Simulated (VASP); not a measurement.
Wanted: the native input for a VASP 6.6.1 run.

```
Task                   : electric field gradients
Functional             : PBEsol
Potentials or basis    : VASP PAW PBE potentials, release 64 (Cu)
Cutoff                 : 520 eV
k mesh                 : 17 × 17 × 17
Occupations            : fermi-dirac, width 0.03 eV
Spin                   : no spin polarisation
Dipole correction      : no
Further INCAR settings : ALGO = Normal; EDIFF = 1e-08; NBANDS = 12
```

The structure of Cu lies in POSCAR:

```
Cu
1.0
    0.0000000000      1.8075000000      1.8255750000
    1.8075000000      0.0000000000      1.8255750000
    1.8075000000      1.8075000000      0.0000000000
Cu
1
Direct
    0.0000000000      0.0000000000      0.0000000000
```

This cell differs from its parent crystal: zz strain of +1 %.

The input as run:

INCAR

```
SYSTEM = Cu
PREC = Accurate ; ENCUT = 520
EDIFF = 1E-8 ; ISMEAR = -1
SIGMA = 0.03 ; LREAL = .False.
LASPH = .True. ; NELM = 120
ALGO = Normal ; ISIF = 2
LWAVE = .False. ; LCHARG = .False.
GGA = PS ; LEFG = .True.
NBANDS = 12 ; GGA_COMPAT = .False.
```

KPOINTS

```
regular mesh
0
Gamma
  17 17 17
  0 0 0
```

Potentials or basis: VASP PAW PBE potentials, release 64 (Cu).

Launch:

```console
$ cat potpaw_PBE.64/Cu/POTCAR > POTCAR
$ mpirun -np 1 vasp_std > vasp.out
```

Results of the run:

| Quantity | Value |
| --- | --- |
| Pressure | -7.3 GPa |
| Band gap on the k mesh | zero (an odd number of electrons rules out a gap without spin polarisation) |
| Largest electric field gradient by atom | Cu +0.7 V/Å² |

Caveat: the cell differs from its parent crystal (zz strain of +1 %); the cell stands under tension; without QUAD_EFG the Cq values of the log hold for a quadrupole moment of 1 mb, not for the nuclei; the PAW data sets were made with another functional, which shifts forces and pressure a little.

It took 63 s on 1 thread of Intel Xeon 8481C, on a shared host, peak memory 0.17 GiB.
